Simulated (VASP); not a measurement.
Input of a VASP 6.6.1 run:

The input INCAR:

```
SYSTEM = AgBr
ALGO = Normal
EDIFF = 1E-6
ENCUT = 500
GGA_COMPAT = .FALSE.
ISIF = 2
ISMEAR = 0
LASPH = .TRUE.
LCHARG = .TRUE.
LELF = .TRUE.
LREAL = .FALSE.
LVHAR = .TRUE.
LWAVE = .FALSE.
NBANDS = 16
NELM = 120
PREC = Accurate
SIGMA = 0.01
```

The input KPOINTS:

```
k-points
0
G
  6 6 6
  0 0 0
```

POSCAR

```
AgBr
1.0
    0.0000000000      2.8701500000      2.8701500000
    2.8701500000      0.0000000000      2.8701500000
    2.8701500000      2.8701500000      0.0000000000
Ag Br
1 1
Direct
    0.0000000000      0.0000000000      0.0000000000
    0.5000000000      0.5000000000      0.5000000000
```

Potentials or basis: VASP PAW LDA potentials, release 64 (Ag, Br).

The run is started by

```bash
$ cat potpaw_LDA.64/Ag/POTCAR potpaw_LDA.64/Br/POTCAR > POTCAR
$ mpirun -np 1 vasp_std > vasp.out
```

Predict the band gap on the k mesh.

0.41 eV (least direct gap 2.34 eV).

Predict the pressure.

-4.1 GPa.

Caveat: the cell stands under tension; semilocal functionals underestimate gaps, and a narrow one can read as zero. A k mesh can miss the band edges.

Run time: the LDA single point behind this (2 atoms in its input) took 12 s on one MPI rank of Intel Xeon Platinum 8375C (Ice Lake). The host was shared, so the time is rough.
